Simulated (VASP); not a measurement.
# Al3Pd (P1) in VASP: a series of runs, part 2 of 2

VASP 6.6.1. The steps go on from the part before.

## 3. Single point, PBE

Contents of INCAR:

```
PREC = Accurate ; ENCUT = 500
EDIFF = 1E-6 ; ISMEAR = 0
SIGMA = 0.1 ; LREAL = F
LASPH = T ; NELM = 120
ALGO = Normal ; ISIF = 2
LWAVE = F ; LCHARG = F
GGA = PE ; NBANDS = 18
GGA_COMPAT = F
```

Contents of KPOINTS:

```
regular mesh
0
Gamma
  2 2 2
```

Contents of POSCAR:

```
Al3Pd
1.0
    4.0261111134     -0.0217623859     -0.0221883929
   -0.0217623859      3.9215980308      0.0236666339
   -0.0221883929      0.0236666339      3.9853406024
Al Pd
3 1
Direct
   -0.0134905822      0.5110067534      0.5066749913
    0.5104671937      0.0047700051      0.4980923938
    0.4691234100      0.5057713553      0.0056699637
    0.0094450547     -0.0011650214      0.0071644243
```

Potentials or basis: VASP PAW PBE potentials, release 64 (Al, Pd).

On the command line:

```console
$ cat potpaw_PBE.64/Al/POTCAR potpaw_PBE.64/Pd/POTCAR > POTCAR
$ mpirun -np 1 vasp_std > vasp.out
```

OUTCAR:

```text
PREC = Accurate
   ENCUT = 500
   EDIFF = 1E-6
   ISMEAR = 0
   LREAL = F
   LASPH = T
   NELM = 120
   ISIF = 2
   GGA = PE

 ion  position               nearest neighbor table
   1  0.987  0.511  0.507-   2 2.74   2 2.74   4 2.75   3 2.76   4 2.78   3 2.80   4 2.82   4 2.85
                             2 2.85   3 2.87   3 2.90   2 2.91
   2  0.510  0.005  0.498-   1 2.74   1 2.74   3 2.77   3 2.79   4 2.79   3 2.80   4 2.82   4 2.84
                             3 2.84   1 2.85   4 2.88   1 2.91
   3  0.469  0.506  0.006-   4 2.69   4 2.70   1 2.76   2 2.77   2 2.79   1 2.80   2 2.80   2 2.84
                             1 2.87   4 2.89   1 2.90   4 2.96
   4  0.009  0.999  0.007-   3 2.69   3 2.70   1 2.75   1 2.78   2 2.79   1 2.82   2 2.82   2 2.84
                             1 2.85   2 2.88   3 2.89   3 2.96

  LATTYP: Found a triclinic cell.
 ALAT       =     3.9217298257
 B/A-ratio  =     1.4252871503
 C/A-ratio  =     1.0162537491
 COS(alpha) =     0.0004191384
 COS(beta)  =     0.0120034633
 COS(gamma) =     0.6936987992

  Lattice vectors:

 A1 = (   0.0217623859,  -3.9215980308,  -0.0236666339)
 A2 = (  -4.0043487275,  -3.8998356449,  -0.0014782410)
 A3 = (   0.0221883929,  -0.0236666339,  -3.9853406024)

Analysis of symmetry for initial positions (statically):
=====================================================================
 Subroutine PRICEL returns:
 Original cell was already a primitive cell.

 Routine SETGRP: Setting up the symmetry group for a
 triclinic supercell.

 Subroutine GETGRP returns: Found  1 space group operations
 (whereof  1 operations were pure point group operations)
 out of a pool of  2 trial point group operations.

The static configuration has the point symmetry C_1 .

Analysis of symmetry for dynamics (positions and initial velocities):
=====================================================================
 Subroutine PRICEL returns:
 Original cell was already a primitive cell.

 Routine SETGRP: Setting up the symmetry group for a
 triclinic supercell.

 Subroutine GETGRP returns: Found  1 space group operations
 (whereof  1 operations were pure point group operations)
 out of a pool of  2 trial point group operations.

The dynamic configuration has the point symmetry C_1 .

 Subroutine INISYM returns: Found  1 space group operations
 (whereof  1 operations are pure point group operations),
 and found     1 'primitive' translations

----------------------------------------------------------------------------------------

                                     Primitive cell

  volume of cell :      62.9177

  direct lattice vectors                    reciprocal lattice vectors
     4.026111113 -0.021762386 -0.022188393     0.248393622  0.001370130  0.001374796
    -0.021762386  3.921598031  0.023666634     0.001370130  0.255014785 -0.001506757
    -0.022188393  0.023666634  3.985340602     0.001374796 -0.001506757  0.250936184

  length of vectors
     4.026231069  3.921729826  3.985472638     0.248401205  0.255022917  0.250944474

  position of ions in fractional coordinates (direct lattice)
     0.986509418  0.511006753  0.506674991
     0.510467194  0.004770005  0.498092394
     0.469123410  0.505771355  0.005669964
     0.009445055  0.998834979  0.007164424

  ion indices of the primitive-cell ions
   primitive index   ion index
                 1           1
[... 33 lines left out ...]
  0.500000 -0.000000  0.000000      1.000000
  0.000000  0.500000  0.000000      1.000000
  0.500000  0.500000  0.000000      1.000000
  0.000000  0.000000  0.500000      1.000000
  0.500000  0.000000  0.500000      1.000000
  0.000000  0.500000  0.500000      1.000000
  0.500000  0.500000  0.500000      1.000000
   k-points           NKPTS =      8   k-points in BZ     NKDIM =      8   number of bands    NBANDS=     18
   number of dos      NEDOS =    301   number of ions     NIONS =      4
   total plane-waves  NPLWV =  27000
   dimension x,y,z NGX =    30 NGY =   30 NGZ =   30
   dimension x,y,z NGXF=    60 NGYF=   60 NGZF=   60
   ions per type =               3   1
   NGX,Y,Z   is equivalent  to a cutoff of  12.39, 12.72, 12.51 a.u.
   NGXF,Y,Z  is equivalent  to a cutoff of  24.77, 25.43, 25.03 a.u.
 SYSTEM =  unknown system
   PREC   = accura    normal or accurate (medium, high low for compatibility)
   ISTART =      0    job   : 0-new  1-cont  2-samecut
   ICHARG =      2    charge: 1-file 2-atom 10-const
   ISPIN  =      1    spin polarized calculation?
   LNONCOLLINEAR =      F non collinear calculations
   LSORBIT =      F    spin-orbit coupling
   LASPH  =      T    aspherical Exc in radial PAW
   ENCUT  =  500.0 eV  36.75 Ry    6.06 a.u.   7.34  7.15  7.27*2*pi/ulx,y,z
   NELM   =    120;   NELMIN=  2; NELMDL= -5     # of ELM steps
   EDIFF  = 0.1E-05   stopping-criterion for ELM
   LREAL  =      F    real-space projection
   EDIFFG = 0.1E-04   stopping-criterion for IOM
   NSW    =      0    number of steps for IOM
   IBRION =     -1    ionic relax: 0-MD 1-quasi-New 2-CG
   NFREE  =      0    steps in history (QN), initial steepest desc. (CG)
   ISIF   =      2    stress and relaxation
   ISYM   =      2    0-nonsym 1-usesym 2-fastsym
   POTIM  = 0.5000    time-step for ionic-motion
   TEBEG  =    0.0;   TEEND  =   0.0 temperature during run
   PSTRESS=    0.0 pullay stress
   NELECT =      19.0000    total number of electrons
   NUPDOWN=      -1.0000    fix difference up-down
   EMIN   =  10.00;   EMAX   =-10.00  energy-range for DOS
   EFERMI =   0.00;   METHOD = LEGACY
   ISMEAR =     0;   SIGMA  =   0.10  broadening in eV -4-tet -1-fermi 0-gaus
   EFERMI_NEDOS =   21; number of points for ismear=-14 and -15
   IALGO  =     38    algorithm
   IMIX   =      4    mixing-type and parameters
     AMIX     =   0.40;   BMIX     =  1.00
     AMIX_MAG =   1.60;   BMIX_MAG =  1.00
  volume/ion in A,a.u.               =      15.73       106.15
  Fermi-wavevector in a.u.,A,eV,Ry     =   1.098336  2.075554 16.413277  1.206342
  Thomas-Fermi vector in A             =   2.234712
   LORBIT       =      0    0 simple, 1 ext, 2 COOP (PROOUT), +10 PAW based schemes
   GGA     = PE    functional components
   LHFCALC =     F    Hartree Fock is set to
   AEXX    =    0.0000 exact exchange contribution
   IVDW    =     0    specifies the selected vdW correction
   LEPSILON=     F    determine dielectric tensor
   LRPA    =     F    only Hartree local field effects (RPA)
 non-spin polarized calculation
 Gauss-broadening in eV      SIGMA  =   0.10
  energy-cutoff  :      500.00
  volume of cell :       62.92
 maximum number of plane-waves:      1612
 NGX is ok and might be reduce to    30
   NGX = 15   NGY = 15   NGZ = 15

 number of electron      19.0000005 magnetization

 Free energy of the ion-electron system (eV)
  ---------------------------------------------------
  ext. energy  EPLUGINS =         0.00000000
  ---------------------------------------------------
  free energy    TOTEN  =       -16.58611392 eV

  energy without entropy =      -16.56243345  energy(sigma->0) =      -16.57427369

 E-fermi :   9.6698     XC(G=0): -10.9699

 val. band max:        9.6659781326   @ k =   0.0000   0.5000   0.0000
 cond. band min:       9.7141477490   @ k =   0.0000   0.0000   0.5000
 fundamental gap:      0.0481696164
 Fermi energy:         9.6698298533

 k-point     1 :       0.0000    0.0000    0.0000
  band No.  band energies     occupation
      1      -1.9162      2.00000
      2       4.1001      2.00000
      3       4.1927      2.00000
      4       5.4606      2.00000
      5       5.4848      2.00000
      6       5.4989      2.00000
[... 145 lines left out ...]
      5       5.3196      2.00000
      6       5.4370      2.00000
[... 10 lines left out ...]
     17      20.7103      0.00000
     18      20.7632      0.00000

------------------------ aborting loop because EDIFF is reached ----------------------------------------

  FORCE on cell =-STRESS in cart. coord.  units (eV):
  Direction    XX          YY          ZZ          XY          YZ          ZX
  --------------------------------------------------------------------------------------
  -------------------------------------------------------------------------------------
  Total        2.0425697     -4.4509437     -0.4505502     -0.4924974      0.3547836     -1.2674558
  in kB       52.0133659   -113.3418171    -11.4731114    -12.5412832      9.0344470    -32.2753448
  external PRESSURE =     -24.2671875 kB  Pullay stress =       0.0000000 kB

 VOLUME and BASIS-vectors are now :
 -----------------------------------------------------------------------------
  energy-cutoff  :      500.00
  volume of cell :       62.92
      direct lattice vectors                 reciprocal lattice vectors
     4.026111113 -0.021762386 -0.022188393     0.248393622  0.001370130  0.001374796
    -0.021762386  3.921598031  0.023666634     0.001370130  0.255014785 -0.001506757
    -0.022188393  0.023666634  3.985340602     0.001374796 -0.001506757  0.250936184

 POSITION                                       TOTAL-FORCE (eV/Angst)
 -----------------------------------------------------------------------------------
      3.94943      1.99449      2.00948        -0.088098     -0.013918      0.011948
      2.04404      0.01939      1.97385        -0.289834     -0.045251      0.122545
      1.87761      1.97336      0.02416         0.014213      0.032048     -0.016807
      0.01613      3.91699      0.05198         0.363720      0.027121     -0.117686
 -----------------------------------------------------------------------------------
    total drift:                                0.000143      0.000140      0.000056

  FREE ENERGIE OF THE ION-ELECTRON SYSTEM (eV)
  ---------------------------------------------------
  free  energy   TOTEN  =       -16.5861139228 eV

  energy  without entropy=      -16.5624334491  energy(sigma->0) =      -16.57427369
```

OSZICAR:

```text
N       E                     dE             d eps       ncg     rms          rms(c)
DAV:   1     0.537933201410E+02    0.53793E+02   -0.72371E+03   288   0.840E+02
DAV:   2    -0.153823287065E+02   -0.69176E+02   -0.63738E+02   326   0.160E+02
DAV:   3    -0.171618801933E+02   -0.17796E+01   -0.17558E+01   374   0.246E+01
DAV:   4    -0.171754670514E+02   -0.13587E-01   -0.13584E-01   358   0.244E+00
DAV:   5    -0.171756792598E+02   -0.21221E-03   -0.21220E-03   382   0.295E-01    0.740E+00
DAV:   6    -0.168121616014E+02    0.36352E+00   -0.26822E+00   306   0.130E+01    0.329E+00
DAV:   7    -0.166327365385E+02    0.17943E+00   -0.49954E-01   320   0.643E+00    0.187E+00
DAV:   8    -0.165879857273E+02    0.44751E-01   -0.67768E-02   350   0.173E+00    0.347E-01
DAV:   9    -0.165864375159E+02    0.15482E-02   -0.29644E-03   342   0.382E-01    0.182E-01
DAV:  10    -0.165861150894E+02    0.32243E-03   -0.56295E-04   358   0.133E-01    0.436E-02
DAV:  11    -0.165861135106E+02    0.15789E-05   -0.32532E-05   340   0.377E-02    0.264E-02
DAV:  12    -0.165861139228E+02   -0.41220E-06   -0.52430E-06   352   0.175E-02
   1 F= -.16586114E+02 E0= -.16574274E+02  d E =-.236805E-01
```

stdout:

```text
POSCAR found type information on POSCAR AlPd
 POSCAR found :  2 types and       4 ions
 scaLAPACK will be used
 LDA part: xc-table for (Slater+PW92), standard interpolation
 POSCAR, INCAR and KPOINTS ok, starting setup
 FFT: planning ... GRIDC
 FFT: planning ... GRID_SOFT
 FFT: planning ... GRID
 WAVECAR not read
 entering main loop
```

Run time: 4.3 s. Hardware: 1 thread of Intel Xeon 6975P-C (Granite Rapids), shared host; peak memory 0.16 GiB.

What came out:

* Free energy: -16.5861 eV
* Pressure: -2.4 GPa
* Largest force: 0.383 eV/Å

Forces on the atoms (eV/Å):
```
Al  -0.088 -0.014  0.012
Al  -0.290 -0.045  0.123
Al   0.014  0.032 -0.017
Pd   0.364  0.027 -0.118
```

Stress tensor (GPa, compression positive):
```
  5.20  -1.25  -3.23
 -1.25 -11.33   0.90
 -3.23   0.90  -1.15
```

Levels at points of the mesh, in eV from the Fermi level:
| k point | band 5 | band 6 | band 7 | band 8 | band 9 | band 10 | band 11 | band 12 | band 13 | band 14 |
| --- | --- | --- | --- | --- | --- | --- | --- | --- | --- | --- |
| (0.00, 0.00, 0.00) | -4.19 | -4.17 | -3.10 | -2.97 | -2.72 | -0.64 | 0.84 | 1.14 | 4.92 | 5.04 |
| (0.50, 0.00, 0.00) | -4.94 | -4.10 | -3.73 | -0.18 | 0.07 | 0.18 | 0.31 | 0.48 | 0.78 | 3.30 |
| (0.00, 0.50, 0.00) | -5.01 | -4.10 | -3.60 | -0.29 | -0.10 | 0.00 | 0.41 | 0.51 | 0.62 | 3.11 |
| (0.50, 0.50, 0.00) | -4.73 | -4.65 | -3.71 | -3.32 | -3.16 | 0.32 | 2.74 | 2.89 | 3.07 | 3.31 |
| (0.00, 0.00, 0.50) | -4.92 | -4.13 | -3.67 | -0.24 | 0.04 | 0.09 | 0.30 | 0.48 | 0.85 | 3.07 |
| (0.50, 0.00, 0.50) | -4.66 | -4.66 | -3.74 | -3.37 | -3.12 | 0.47 | 2.94 | 3.08 | 3.27 | 3.46 |
| (0.00, 0.50, 0.50) | -4.73 | -4.69 | -3.68 | -3.28 | -3.16 | 0.23 | 2.40 | 2.69 | 3.03 | 3.23 |
| (0.50, 0.50, 0.50) | -4.35 | -4.23 | -4.14 | -3.70 | -3.65 | -1.76 | -1.46 | -1.36 | -1.30 | 10.51 |

Caveat: the k points lie up to 0.80 Å⁻¹ apart.
